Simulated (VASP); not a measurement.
# Zr2BAs3 (P3m1) in VASP: notebook

The runs below take Zr2BAs3 through single point, relaxation of cell and atoms, with PBE+D3(BJ).

Everything below comes from runs of VASP 6.6.1. Logs are shortened: lines on timing, memory, paths and dates and some standing lists are left out, and cuts for length are marked.

## Step 1: The cell of the first run

It takes space group P3m1 (No. 156, trigonal). The conventional cell has a = 3.389 Å, b = 3.389 Å, c = 11.072 Å, α = 90.00°, β = 90.00°, γ = 120.00°. Zr (site symmetry 3m) has 3 B at 2.60 Å and 4 As at 2.65 to 2.74 Å and 6 Zr at 3.39 Å within 3.4 Å. Zr (site symmetry 3m) has 6 As at 2.67 to 2.76 Å and 6 Zr at 3.39 Å within 3.5 Å. Within 2.9 Å of B (site symmetry 3m) lie 3 As at 2.17 Å and 3 Zr at 2.60 Å. Within 3.7 Å of As (site symmetry 3m) lie 6 Zr at 2.67 to 2.74 Å and 6 As at 3.39 Å and 1 B at 3.63 Å. Within 2.9 Å of As (site symmetry 3m) lie 3 B at 2.17 Å and 1 Zr at 2.65 Å. Within 3.6 Å of As (site symmetry 3m) lie 3 Zr at 2.76 Å and 9 As at 3.37 to 3.39 Å.

## Step 2: Single point, PBE+D3(BJ)

Contents of INCAR:

```
PREC     = Accurate       # precision mode
ENCUT    = 520            # plane-wave cutoff, eV
EDIFF    = 1E-6           # SCF threshold, eV
ISMEAR   = 0              # smearing method
SIGMA    = 0.1            # smearing width, eV
LREAL    = False          # projectors in reciprocal space
LASPH    = True           # aspherical terms in the spheres
NELM     = 100            # most SCF steps
ALGO     = Normal         # electronic algorithm
ISIF     = 2              # what is computed and relaxed
LWAVE    = False          # write WAVECAR
LCHARG   = True           # write CHGCAR
GGA      = PE             # functional
IVDW     = 12             # dispersion correction
LELF     = True           # ELF
LVHAR    = True         
NBANDS   = 30             # bands
```

Contents of KPOINTS:

```
Automatic mesh
0
Gamma
  12 12 4
```

Contents of POSCAR:

```
Zr2BAs3
1.0
    3.3894658051      0.0000000000      0.0000000000
   -1.6947329025      2.9353634924      0.0000000000
    0.0000000000      0.0000000000     11.0719816812
Zr B As
2 1 3
Direct
    0.3333333333      0.6666666667      0.1483538995
    0.3333333333      0.6666666667      0.8113339420
    0.0000000000      0.0000000000      0.3025858000
    0.0000000000      0.0000000000      0.9751112284
    0.3333333333      0.6666666667      0.3874441935
    0.6666666667      0.3333333333      0.6354807766
```

Potentials or basis: VASP PAW PBE potentials, release 64 (Zr_sv, B, As).

The run is started by

```bash
cat potpaw_PBE.64/Zr_sv/POTCAR potpaw_PBE.64/B/POTCAR potpaw_PBE.64/As/POTCAR > POTCAR
mpirun -np 1 vasp_std > vasp.out
```

OUTCAR:

```text
PREC = Accurate
   ENCUT = 520
   EDIFF = 1E-6
   ISMEAR = 0
   LREAL = False
   LASPH = True
   NELM = 100
   ISIF = 2
   GGA = PE
   IVDW = 12
 IVDW          = 12

 ion  position               nearest neighbor table
   1  0.333  0.667  0.148-   3 2.60   3 2.60   3 2.60   5 2.65   4 2.74   4 2.74   4 2.74   2 3.73

   2  0.333  0.667  0.811-   4 2.67   4 2.67   4 2.67   6 2.76   6 2.76   6 2.76   1 3.73
   3  0.000  0.000  0.303-   5 2.17   5 2.17   5 2.17   1 2.60   1 2.60   1 2.60
   4  0.000  0.000  0.975-   2 2.67   2 2.67   2 2.67   1 2.74   1 2.74   1 2.74
   5  0.333  0.667  0.387-   3 2.17   3 2.17   3 2.17   1 2.65
   6  0.667  0.333  0.635-   2 2.76   2 2.76   2 2.76

  LATTYP: Found a hexagonal cell.
 ALAT       =     3.3894658051
 C/A-ratio  =     3.2665860398

  Lattice vectors:

 A1 = (   3.3894658051,   0.0000000000,   0.0000000000)
 A2 = (  -1.6947329025,   2.9353634924,   0.0000000000)
 A3 = (   0.0000000000,   0.0000000000,  11.0719816812)

Analysis of symmetry for initial positions (statically):
=====================================================================
 Subroutine PRICEL returns:
 Original cell was already a primitive cell.

 Routine SETGRP: Setting up the symmetry group for a
 hexagonal supercell.

 Subroutine GETGRP returns: Found  6 space group operations
 (whereof  6 operations were pure point group operations)
 out of a pool of 24 trial point group operations.

The static configuration has the point symmetry C_3v.

Analysis of symmetry for dynamics (positions and initial velocities):
=====================================================================
 Subroutine PRICEL returns:
 Original cell was already a primitive cell.

 Routine SETGRP: Setting up the symmetry group for a
 hexagonal supercell.

 Subroutine GETGRP returns: Found  6 space group operations
 (whereof  6 operations were pure point group operations)
 out of a pool of 24 trial point group operations.

The dynamic configuration has the point symmetry C_3v.

 Subroutine INISYM returns: Found  6 space group operations
 (whereof  6 operations are pure point group operations),
 and found     1 'primitive' translations

----------------------------------------------------------------------------------------

                                     Primitive cell

  volume of cell :     110.1586

  direct lattice vectors                    reciprocal lattice vectors
     3.389465805  0.000000000  0.000000000     0.295031742  0.170336656  0.000000000
    -1.694732902  2.935363492  0.000000000     0.000000000  0.340673311  0.000000000
     0.000000000  0.000000000 11.071981681     0.000000000  0.000000000  0.090318069

  length of vectors
     3.389465805  3.389465805 11.071981681     0.340673311  0.340673311  0.090318069

  position of ions in fractional coordinates (direct lattice)
     0.333333333  0.666666667  0.148353900
     0.333333333  0.666666667  0.811333942
     0.000000000  0.000000000  0.302585800
     0.000000000  0.000000000  0.975111228
     0.333333333  0.666666667  0.387444194
     0.666666667  0.333333333  0.635480777

  ion indices of the primitive-cell ions
   primitive index   ion index
                 1           1
                 2           2
                 3           3
                 4           4
                 5           5
                 6           6

----------------------------------------------------------------------------------------

 KPOINTS: Automatic mesh

Automatic generation of k-mesh.
 Grid dimensions read from file:
 generate k-points for:   12   12    4

 Generating k-lattice:

  Cartesian coordinates                     Fractional coordinates (reciprocal lattice)
     0.024585978  0.014194721  0.000000000     0.083333333 -0.000000000  0.000000000
     0.000000000  0.028389443  0.000000000     0.000000000  0.083333333  0.000000000
     0.000000000  0.000000000  0.022579517     0.000000000  0.000000000  0.250000000

  Length of vectors
     0.028389443  0.028389443  0.022579517

  Shift w.r.t. Gamma in fractional coordinates (k-lattice)
     0.000000000  0.000000000  0.000000000

 Subroutine IBZKPT returns following result:
 ===========================================

 Found     69 irreducible k-points:

 Following reciprocal coordinates:
            Coordinates               Weight
  0.000000  0.000000  0.000000      1.000000
  0.083333  0.000000  0.000000      6.000000
  0.166667  0.000000  0.000000      6.000000
  0.250000  0.000000  0.000000      6.000000
  0.333333  0.000000  0.000000      6.000000
  0.416667  0.000000  0.000000      6.000000
[... 16 lines left out ...]
  0.166667  0.000000  0.250000      6.000000
  0.000000  0.166667  0.250000      6.000000
 [... further k-points ...]
   k-points           NKPTS =     69   k-points in BZ     NKDIM =     69   number of bands    NBANDS=     30
   number of dos      NEDOS =    301   number of ions     NIONS =      6
   total plane-waves  NPLWV =  65856
   dimension x,y,z NGX =    28 NGY =   28 NGZ =   84
   dimension x,y,z NGXF=    56 NGYF=   56 NGZF=  168
   ions per type =               2   1   3
   NGX,Y,Z   is equivalent  to a cutoff of  13.73, 13.73, 12.61 a.u.
   NGXF,Y,Z  is equivalent  to a cutoff of  27.47, 27.47, 25.23 a.u.
 SYSTEM =  unknown system
   PREC   = accura    normal or accurate (medium, high low for compatibility)
   ISTART =      0    job   : 0-new  1-cont  2-samecut
   ICHARG =      2    charge: 1-file 2-atom 10-const
   ISPIN  =      1    spin polarized calculation?
   LNONCOLLINEAR =      F non collinear calculations
   LSORBIT =      F    spin-orbit coupling
   LASPH  =      T    aspherical Exc in radial PAW
   ENCUT  =  520.0 eV  38.22 Ry    6.18 a.u.   6.30  6.30 20.59*2*pi/ulx,y,z
   NELM   =    100;   NELMIN=  2; NELMDL= -5     # of ELM steps
   EDIFF  = 0.1E-05   stopping-criterion for ELM
   LREAL  =      F    real-space projection
   EDIFFG = 0.1E-04   stopping-criterion for IOM
   NSW    =      0    number of steps for IOM
   IBRION =     -1    ionic relax: 0-MD 1-quasi-New 2-CG
   NFREE  =      0    steps in history (QN), initial steepest desc. (CG)
   ISIF   =      2    stress and relaxation
   ISYM   =      2    0-nonsym 1-usesym 2-fastsym
   POTIM  = 0.5000    time-step for ionic-motion
   TEBEG  =    0.0;   TEEND  =   0.0 temperature during run
   PSTRESS=    0.0 pullay stress
   NELECT =      42.0000    total number of electrons
   NUPDOWN=      -1.0000    fix difference up-down
   EMIN   =  10.00;   EMAX   =-10.00  energy-range for DOS
   EFERMI =   0.00;   METHOD = LEGACY
   ISMEAR =     0;   SIGMA  =   0.10  broadening in eV -4-tet -1-fermi 0-gaus
   EFERMI_NEDOS =   21; number of points for ismear=-14 and -15
   IALGO  =     38    algorithm
   IMIX   =      4    mixing-type and parameters
     AMIX     =   0.40;   BMIX     =  1.00
     AMIX_MAG =   1.60;   BMIX_MAG =  1.00
  volume/ion in A,a.u.               =      18.36       123.90
  Fermi-wavevector in a.u.,A,eV,Ry     =   1.187094  2.243282 19.173222  1.409192
  Thomas-Fermi vector in A             =   2.323253
   LORBIT       =      0    0 simple, 1 ext, 2 COOP (PROOUT), +10 PAW based schemes
   GGA     = PE    functional components
   LHFCALC =     F    Hartree Fock is set to
   AEXX    =    0.0000 exact exchange contribution
   IVDW    =    12    specifies the selected vdW correction
   LEPSILON=     F    determine dielectric tensor
   LRPA    =     F    only Hartree local field effects (RPA)
 non-spin polarized calculation
 Gauss-broadening in eV      SIGMA  =   0.10
  energy-cutoff  :      520.00
  volume of cell :      110.16
 maximum number of plane-waves:      3029
 NGX is ok and might be reduce to    28

 number of electron      41.9999999 magnetization

 Free energy of the ion-electron system (eV)
  ---------------------------------------------------
  ext. energy  EPLUGINS =         0.00000000
  ---------------------------------------------------
  free energy    TOTEN  =       -39.96605201 eV

  energy without entropy =      -39.93570385  energy(sigma->0) =      -39.95087793

 E-fermi :   6.9740     XC(G=0): -10.8431

 val. band max:        6.9686339955   @ k =   0.4167   0.0000   0.5000
 cond. band min:       6.9743607020   @ k =   0.4167   0.0833   0.2500
 fundamental gap:      0.0057267065
 Fermi energy:         6.9740464953

 k-point     1 :       0.0000    0.0000    0.0000
  band No.  band energies     occupation
      1     -41.5949      2.00000
      2     -41.5618      2.00000
      3     -19.8025      2.00000
      4     -19.6883      2.00000
      5     -19.4411      2.00000
      6     -19.4411      2.00000
[... 22 lines left out ...]
     29      10.6731      0.00000
     30      11.7648      0.00000

 k-point     2 :       0.0833    0.0000    0.0000
  band No.  band energies     occupation
      1     -41.5916      2.00000
      2     -41.5583      2.00000
      3     -19.7949      2.00000
      4     -19.6818      2.00000
      5     -19.4752      2.00000
      6     -19.4671      2.00000
[... 22 lines left out ...]
     29      10.8879      0.00000
     30      11.7254      0.00000

 k-point     3 :       0.1667    0.0000    0.0000
  band No.  band energies     occupation
      1     -41.5825      2.00000
      2     -41.5489      2.00000
      3     -19.7741      2.00000
      4     -19.6641      2.00000
      5     -19.5679      2.00000
      6     -19.5566      2.00000
[... 22 lines left out ...]
     29      11.0913      0.00000
     30      11.4742      0.00000

 k-point     4 :       0.2500    0.0000    0.0000
  band No.  band energies     occupation
      1     -41.5702      2.00000
      2     -41.5361      2.00000
      3     -19.7475      2.00000
      4     -19.6918      2.00000
      5     -19.6757      2.00000
      6     -19.6389      2.00000
[... 616 lines left out ...]
     29      11.0328      0.00000
     30      11.6744      0.00000

 k-point    23 :       0.1667    0.0000    0.2500
  band No.  band energies     occupation
      1     -41.5825      2.00000
      2     -41.5489      2.00000
      3     -19.7741      2.00000
      4     -19.6641      2.00000
      5     -19.5680      2.00000
      6     -19.5566      2.00000
[... 22 lines left out ...]
     29      11.0231      0.00000
     30      11.5213      0.00000

 k-point    24 :       0.0000    0.1667    0.2500
  band No.  band energies     occupation
      1     -41.5825      2.00000
      2     -41.5489      2.00000
      3     -19.7741      2.00000
      4     -19.6641      2.00000
      5     -19.5680      2.00000
      6     -19.5566      2.00000
[... 22 lines left out ...]
     29      11.3402      0.00000
     30      11.6140      0.00000

 [... further k-points ...]

------------------------ aborting loop because EDIFF is reached ----------------------------------------

 Edisp (eV)   -2.71722

 E8    (eV) :    -1.2351

  FORCE on cell =-STRESS in cart. coord.  units (eV):
  Direction    XX          YY          ZZ          XY          YZ          ZX
  --------------------------------------------------------------------------------------
  -------------------------------------------------------------------------------------
  Total       0.12805     0.12805     0.19714     0.00000    -0.00000    -0.00000
  in kB       1.86236     1.86236     2.86724     0.00000    -0.00000    -0.00000
  external pressure =        2.20 kB  Pullay stress =        0.00 kB

 VOLUME and BASIS-vectors are now :
 -----------------------------------------------------------------------------
  energy-cutoff  :      520.00
  volume of cell :      110.16
      direct lattice vectors                 reciprocal lattice vectors
     3.389465805  0.000000000  0.000000000     0.295031742  0.170336656  0.000000000
    -1.694732902  2.935363492  0.000000000     0.000000000  0.340673311  0.000000000
     0.000000000  0.000000000 11.071981681     0.000000000  0.000000000  0.090318069

 POSITION                                       TOTAL-FORCE (eV/Angst)
 -----------------------------------------------------------------------------------
     -0.00000      1.95691      1.64257        -0.000000      0.000000     -0.004588
     -0.00000      1.95691      8.98307        -0.000000      0.000000     -0.018339
      0.00000      0.00000      3.35022         0.000000      0.000000     -0.023967
      0.00000      0.00000     10.79641         0.000000      0.000000      0.008687
     -0.00000      1.95691      4.28978         0.000000     -0.000000      0.054922
      1.69473      0.97845      7.03603         0.000000     -0.000000     -0.016715
 -----------------------------------------------------------------------------------
    total drift:                                0.000001     -0.000000      0.000516

  FREE ENERGIE OF THE ION-ELECTRON SYSTEM (eV)
  ---------------------------------------------------
  free  energy   TOTEN  =       -42.6832753789 eV

  energy  without entropy=      -42.6529272244  energy(sigma->0) =      -42.66810130
```

Run time: 4.7 min. Hardware: 1 thread of Intel Xeon Platinum 8259CL at 2.50GHz (Skylake/Cascade Lake), shared host; peak memory 0.39 GiB.

Results:

* Free energy: -42.6833 eV
* Pressure: 0.2 GPa
* Largest force: 0.055 eV/Å
* Band gap on the k mesh: zero (bands 21 and 22 overlap by 0.95 eV)
* Dispersion energy per atom: -0.453 eV

Forces in eV/Å, atoms in the order of the input:
```
Zr   0.000  0.000 -0.005
Zr   0.000  0.000 -0.018
B    0.000  0.000 -0.024
As   0.000  0.000  0.009
As   0.000  0.000  0.055
As   0.000  0.000 -0.017
```

## Step 3: Relaxation of cell and atoms, PBE+D3(BJ)

This run uses another cell than the first one, of 21.64 Å³/atom.

Contents of INCAR:

```
ALGO     = Normal         # electronic algorithm
EDIFF    = 1E-6           # SCF threshold, eV
EDIFFG   = -0.04          # ionic threshold
ENCUT    = 600            # plane-wave cutoff, eV
GGA      = PE             # functional
IBRION   = 2              # ionic algorithm
ISIF     = 3              # what is computed and relaxed
ISMEAR   = 0              # smearing method
IVDW     = 12             # dispersion correction
LASPH    = True           # aspherical terms in the spheres
LCHARG   = False          # write CHGCAR
LREAL    = False          # projectors in reciprocal space
LWAVE    = False          # write WAVECAR
NELM     = 60             # most SCF steps
NSW      = 90             # ionic steps
PREC     = Accurate       # precision mode
SIGMA    = 0.1            # smearing width, eV
```

Contents of KPOINTS:

```
k-points
0
Gamma
  6 6 2
```

Contents of POSCAR:

```
Zr2BAs3
1.0
    3.7930116700      0.0000000000      0.0000000000
   -1.8965058300      3.2848444600      0.0000000000
    0.0000000000      0.0000000000     10.4187043800
Zr B As
2 1 3
Direct
    0.3333333300      0.6666666700      0.1461914200
    0.3333333300      0.6666666700      0.8403461400
    0.0000000000      0.0000000000      0.1908586600
    0.0000000000      0.0000000000      0.0000000000
    0.3333333300      0.6666666700      0.4022213400
    0.6666666700      0.3333333300      0.6806922800
```

Potentials or basis: VASP PAW PBE potentials, release 64 (Zr_sv, B, As).

The run is started by

```bash
cat potpaw_PBE.64/Zr_sv/POTCAR potpaw_PBE.64/B/POTCAR potpaw_PBE.64/As/POTCAR > POTCAR
mpirun -np 1 vasp_std > vasp.out
```

Wall time 24 min (1 thread of Intel Xeon Platinum 8259CL at 2.50GHz (Skylake/Cascade Lake), shared host); peak memory 0.31 GiB.

Results (log left out):

* Free energy: -42.6743 eV
* Relaxed volume: 18.38 Å³/atom
* Relaxed cell: a = 3.405 Å, b = 3.405 Å, c = 10.989 Å, α = 90.00°, β = 90.00°, γ = 120.00°
* Space group after relaxing (to 0.1 Å): P3m1 (No. 156)
* Energy gained by relaxing: 552.9 meV/atom
* Ionic steps: 29
* Pressure after relaxing: -0.1 GPa
* Largest force after relaxing: 0.026 eV/Å
* Band gap on the k mesh: zero (bands 21 and 22 overlap by 0.82 eV)
* Dispersion energy per atom: -0.452 eV

Forces in eV/Å, atoms in the order of the input:
```
Zr   0.000  0.000  0.003
Zr   0.000  0.000 -0.019
B    0.000  0.000 -0.011
As   0.000  0.000  0.026
As   0.000  0.000 -0.017
As   0.000  0.000  0.019
```

The path:
```tsv
step	energy change (eV)	largest force (eV/Å)	pressure (GPa)	volume (Å³)
1	0.0000	2.8442	1.77	129.81
2	-0.5583	1.4926	-2.42	134.33
3	-0.6118	1.3691	-3.22	135.82
4	-0.5999	1.8884	-4.27	138.83
5	-0.9918	2.6656	0.94	129.60
6	-1.0039	2.8732	2.44	127.68
7	-1.4084	1.9171	1.18	125.90
8	-1.7180	3.6087	2.82	120.66
9	-1.8179	2.2384	1.27	122.58
10	-2.3338	2.3868	-1.03	122.55
11	-2.5257	2.6714	-2.24	122.37
12	-2.5402	2.6555	-2.36	122.29
13	-2.8310	1.2142	-0.39	118.14
14	-2.8675	0.9334	0.93	116.29
15	-2.9560	0.7299	-1.12	117.19
16	-3.0397	0.6250	-4.90	119.00
17	-3.0784	0.6020	-4.78	118.33
18	-3.1879	0.5775	-4.29	116.32
19	-3.2481	0.9518	-2.51	112.32
20	-3.2598	0.5959	-3.19	113.59
21	-3.2896	0.4521	-2.00	112.37
22	-3.3104	0.3498	0.13	110.36
23	-3.3105	0.3506	0.26	110.24
24	-3.3145	0.1982	0.11	110.27
25	-3.3166	0.0918	-0.10	110.31
26	-3.3171	0.0752	-0.03	110.24
27	-3.3174	0.0558	0.10	110.13
28	-3.3176	0.0446	0.04	110.20
29	-3.3177	0.0256	-0.09	110.30
```

Final structure:
```xyz
6
Lattice="3.4045 0.0000 0.0000 -1.7023 2.9484 0.0000 0.0000 0.0000 10.9887" Properties=species:S:1:pos:R:3 pbc="T T T"
Zr    0.0000    1.9656    1.6374
Zr    0.0000    1.9656    8.8967
B     0.0000    0.0000    3.3248
As    0.0000    0.0000   10.7053
As    0.0000    1.9656    4.2855
As    1.7023    0.9828    6.9768
```

Levels at points of the mesh, in eV from the Fermi level:
```
           k point  band 17  band 18  band 19  band 20  band 21  band 22  band 23  band 24  band 25
(0.00, 0.00, 0.00)    -0.76    -0.54    -0.54     0.72     0.72     1.43     1.94     1.94     2.53
(0.50, 0.00, 0.00)    -2.34    -2.05    -1.25    -1.21    -0.41    -0.10     0.32     2.73     3.33
(0.00, 0.00, 0.50)    -0.52    -0.52     0.09     0.67     0.67     0.83     1.89     1.89     2.75
(0.50, 0.00, 0.50)    -2.32    -2.00    -1.35    -0.88    -0.71     0.08     0.52     2.71     2.86
```

Caveat: the volume moved by over 15 % at a fixed basis, so the end points are rough.

(Part 1 of 2 ends here.)
